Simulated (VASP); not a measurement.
# TiN (Fm-3m) in VASP: single point with LDA

Aim: the single point of TiN with LDA.

Program: VASP 6.6.1. These are calculated values, not measurements. Logs are shortened: lines on timing, memory, paths and dates and some standing lists are left out, and cuts for length are marked.

**1. The cell of the first run**

The structure is cubic, space group Fm-3m (No. 225). The conventional cell has a = 4.172 Å, b = 4.172 Å, c = 4.172 Å, α = 90.00°, β = 90.00°, γ = 90.00°. Ti (site symmetry m-3m) has 6 N at 2.09 Å within 2.8 Å. Within 2.8 Å of N (site symmetry m-3m) lie 6 Ti at 2.09 Å.

**2. Single point, LDA**

Input file INCAR:

```
SYSTEM = TiN
PREC = Accurate
ENCUT = 1330
EDIFF = 1E-6
ISMEAR = 0
SIGMA = 0.1
LREAL = .False.
LASPH = .True.
NELM = 120
ALGO = Normal
ISIF = 2
LWAVE = .False.
LCHARG = .False.
NBANDS = 16
GGA_COMPAT = .False.
```

Input file KPOINTS:

```
Automatic mesh
0
Gamma
  18 18 18
  0 0 0
```

Input file POSCAR:

```
TiN
1.0
    0.0000000000      2.0858858464      2.0858858464
    2.0858858464      0.0000000000      2.0858858464
    2.0858858464      2.0858858464      0.0000000000
Ti N
1 1
Direct
    0.0000000000      0.0000000000      0.0000000000
    0.5000000000      0.5000000000      0.5000000000
```

Potentials or basis: VASP PAW LDA potentials, release 64 (Ti_sv, N_h).

Started as:

```console
cat potpaw_LDA.64/Ti_sv/POTCAR potpaw_LDA.64/N_h/POTCAR > POTCAR
mpirun -np 1 vasp_std > vasp.out
```

OUTCAR:

```text
SYSTEM = TiN
   PREC = Accurate
   ENCUT = 1330
   EDIFF = 1E-6
   ISMEAR = 0
   LREAL = .False.
   LASPH = .True.
   NELM = 120
   ISIF = 2

 ion  position               nearest neighbor table
   1  0.000  0.000  0.000-   2 2.09   2 2.09   2 2.09   2 2.09   2 2.09   2 2.09
   2  0.500  0.500  0.500-   1 2.09   1 2.09   1 2.09   1 2.09   1 2.09   1 2.09

  LATTYP: Found a face centered cubic cell.
 ALAT       =     4.1717716928

  Lattice vectors:

 A1 = (   0.0000000000,   2.0858858464,   2.0858858464)
 A2 = (   2.0858858464,   0.0000000000,   2.0858858464)
 A3 = (   2.0858858464,   2.0858858464,   0.0000000000)

Analysis of symmetry for initial positions (statically):
=====================================================================
 Subroutine PRICEL returns:
 Original cell was already a primitive cell.

 Routine SETGRP: Setting up the symmetry group for a
 face centered cubic supercell.

 Subroutine GETGRP returns: Found 48 space group operations
 (whereof 48 operations were pure point group operations)
 out of a pool of 48 trial point group operations.

The static configuration has the point symmetry O_h .

Analysis of symmetry for dynamics (positions and initial velocities):
=====================================================================
 Subroutine PRICEL returns:
 Original cell was already a primitive cell.

 Routine SETGRP: Setting up the symmetry group for a
 face centered cubic supercell.

 Subroutine GETGRP returns: Found 48 space group operations
 (whereof 48 operations were pure point group operations)
 out of a pool of 48 trial point group operations.

The dynamic configuration has the point symmetry O_h .

 Subroutine INISYM returns: Found 48 space group operations
 (whereof 48 operations are pure point group operations),
 and found     1 'primitive' translations

----------------------------------------------------------------------------------------

                                     Primitive cell

  volume of cell :      18.1510

  direct lattice vectors                    reciprocal lattice vectors
     0.000000000  2.085885846  2.085885846    -0.239706310  0.239706310  0.239706310
     2.085885846  0.000000000  2.085885846     0.239706310 -0.239706310  0.239706310
     2.085885846  2.085885846  0.000000000     0.239706310  0.239706310 -0.239706310

  length of vectors
     2.949888054  2.949888054  2.949888054     0.415183508  0.415183508  0.415183508

  position of ions in fractional coordinates (direct lattice)
     0.000000000  0.000000000  0.000000000
     0.500000000  0.500000000  0.500000000

  ion indices of the primitive-cell ions
   primitive index   ion index
[... 77 lines left out ...]
   NSW    =      0    number of steps for IOM
   IBRION =     -1    ionic relax: 0-MD 1-quasi-New 2-CG
   NFREE  =      0    steps in history (QN), initial steepest desc. (CG)
   ISIF   =      2    stress and relaxation
   ISYM   =      2    0-nonsym 1-usesym 2-fastsym
   POTIM  = 0.5000    time-step for ionic-motion
   TEBEG  =    0.0;   TEEND  =   0.0 temperature during run
   PSTRESS=    0.0 pullay stress
   NELECT =      17.0000    total number of electrons
   NUPDOWN=      -1.0000    fix difference up-down
   EMIN   =  10.00;   EMAX   =-10.00  energy-range for DOS
   EFERMI =   0.00;   METHOD = LEGACY
   ISMEAR =     0;   SIGMA  =   0.10  broadening in eV -4-tet -1-fermi 0-gaus
   EFERMI_NEDOS =   21; number of points for ismear=-14 and -15
   IALGO  =     38    algorithm
   IMIX   =      4    mixing-type and parameters
     AMIX     =   0.40;   BMIX     =  1.00
     AMIX_MAG =   1.60;   BMIX_MAG =  1.00
  volume/ion in A,a.u.               =       9.08        61.24
  Fermi-wavevector in a.u.,A,eV,Ry     =   1.601735  3.026840 34.906485  2.565554
  Thomas-Fermi vector in A             =   2.698666
   LORBIT       =      0    0 simple, 1 ext, 2 COOP (PROOUT), +10 PAW based schemes
   GGA     = CA    functional components
   LHFCALC =     F    Hartree Fock is set to
   AEXX    =    0.0000 exact exchange contribution
   IVDW    =     0    specifies the selected vdW correction
   LEPSILON=     F    determine dielectric tensor
   LRPA    =     F    only Hartree local field effects (RPA)
 non-spin polarized calculation
 Gauss-broadening in eV      SIGMA  =   0.10
  energy-cutoff  :     1330.00
  volume of cell :       18.15
 maximum number of plane-waves:      2017
   NGX = 17   NGY = 17   NGZ = 17

 number of electron      17.0000000 magnetization

 Free energy of the ion-electron system (eV)
  ---------------------------------------------------
  ext. energy  EPLUGINS =         0.00000000
  ---------------------------------------------------
  free energy    TOTEN  =       -21.67759755 eV

  energy without entropy =      -21.67374675  energy(sigma->0) =      -21.67567215

 E-fermi :  12.2489     XC(G=0): -13.6653

 val. band max:       12.2136072508   @ k =   0.5000   0.2222   0.0000
 cond. band min:      12.2559907419   @ k =   0.1111   0.0556   0.0000
 fundamental gap:      0.0423834910
 Fermi energy:        12.2488642700

 k-point     1 :       0.0000    0.0000    0.0000
  band No.  band energies     occupation
      1     -44.8188      2.00000
      2     -21.1339      2.00000
      3     -21.1339      2.00000
      4     -21.1339      2.00000
      5      -4.8775      2.00000
      6      10.1941      2.00000
[... 433 lines left out ...]
      3     -21.1928      2.00000
      4     -21.1553      2.00000
      5      -3.7250      2.00000
      6       6.6334      2.00000
[... 8 lines left out ...]
     15      25.6447      0.00000
     16      29.8917      0.00000

 [... further k-points ...]

------------------------ aborting loop because EDIFF is reached ----------------------------------------

  FORCE on cell =-STRESS in cart. coord.  units (eV):
  Direction    XX          YY          ZZ          XY          YZ          ZX
  --------------------------------------------------------------------------------------
  -------------------------------------------------------------------------------------
  Total        0.1063315      0.1063315      0.1063315      0.0000000      0.0000000      0.0000000
  in kB        9.3857886      9.3857886      9.3857886      0.0000000      0.0000000      0.0000000
  external PRESSURE =       9.3857886 kB  Pullay stress =       0.0000000 kB

 VOLUME and BASIS-vectors are now :
 -----------------------------------------------------------------------------
  energy-cutoff  :     1330.00
  volume of cell :       18.15
      direct lattice vectors                 reciprocal lattice vectors
     0.000000000  2.085885846  2.085885846    -0.239706310  0.239706310  0.239706310
     2.085885846  0.000000000  2.085885846     0.239706310 -0.239706310  0.239706310
     2.085885846  2.085885846  0.000000000     0.239706310  0.239706310 -0.239706310

 POSITION                                       TOTAL-FORCE (eV/Angst)
 -----------------------------------------------------------------------------------
      0.00000      0.00000      0.00000         0.000000      0.000000     -0.000000
      2.08589      2.08589      2.08589        -0.000000      0.000000      0.000000
 -----------------------------------------------------------------------------------
    total drift:                                0.000000      0.000000      0.000000

  FREE ENERGIE OF THE ION-ELECTRON SYSTEM (eV)
  ---------------------------------------------------
  free  energy   TOTEN  =       -21.6775975502 eV

  energy  without entropy=      -21.6737467515  energy(sigma->0) =      -21.67567215
```

OSZICAR:

```text
N       E                     dE             d eps       ncg     rms          rms(c)
DAV:   1     0.196574183908E+03    0.19657E+03   -0.15042E+04  6256   0.249E+03
DAV:   2    -0.106317934783E+02   -0.20721E+03   -0.19178E+03  7040   0.492E+02
DAV:   3    -0.261286118643E+02   -0.15497E+02   -0.15135E+02  7520   0.118E+02
DAV:   4    -0.266814049124E+02   -0.55279E+00   -0.55181E+00  7904   0.212E+01
DAV:   5    -0.266933779470E+02   -0.11973E-01   -0.11973E-01  7392   0.283E+00    0.191E+01
DAV:   6    -0.220732467952E+02    0.46201E+01   -0.12480E+01  8520   0.540E+01    0.693E+00
DAV:   7    -0.217217693933E+02    0.35148E+00   -0.16269E+00  7896   0.158E+01    0.517E+00
DAV:   8    -0.218447922957E+02   -0.12302E+00   -0.85124E-01  8616   0.131E+01    0.517E+00
DAV:   9    -0.216846890130E+02    0.16010E+00   -0.22477E-01  7424   0.749E+00    0.124E+00
DAV:  10    -0.216803521011E+02    0.43369E-02   -0.29878E-02  7400   0.204E+00    0.354E-01
DAV:  11    -0.216776371508E+02    0.27150E-02   -0.44904E-03  9408   0.680E-01    0.128E-01
DAV:  12    -0.216776327294E+02    0.44215E-05   -0.38357E-04  6720   0.177E-01    0.953E-02
DAV:  13    -0.216776149649E+02    0.17764E-04   -0.23570E-04  6632   0.240E-01    0.518E-02
DAV:  14    -0.216775975261E+02    0.17439E-04   -0.34696E-05  7152   0.947E-02    0.751E-03
DAV:  15    -0.216775975502E+02   -0.24074E-07   -0.92523E-07  6792   0.112E-02
   1 F= -.21677598E+02 E0= -.21675672E+02  d E =-.385080E-02
```

stdout:

```text
POSCAR found type information on POSCAR TiN
 POSCAR found :  2 types and       2 ions
 scaLAPACK will be used
 LDA part: xc-table for (Slater(with rela. corr.)+CA(PZ))
 , standard interpolation
 POSCAR, INCAR and KPOINTS ok, starting setup
 FFT: planning ... GRIDC
 FFT: planning ... GRID_SOFT
 FFT: planning ... GRID
 WAVECAR not read
 entering main loop
```

Run time: 3.8 min. Hardware: 1 thread of Intel Xeon Platinum 8259CL at 2.50GHz (Skylake/Cascade Lake), shared host; peak memory 0.35 GiB.

What came out:

* Free energy: -21.6776 eV
* Pressure: 0.9 GPa
* Band gap on the k mesh: zero (an odd number of electrons rules out a gap without spin polarisation)

Caveat: an odd number of electrons without spin polarisation forces a metal; a magnetic or distorted state may lie lower.

The gap in the log of VASP goes by the Fermi energy; the results here count the filled bands.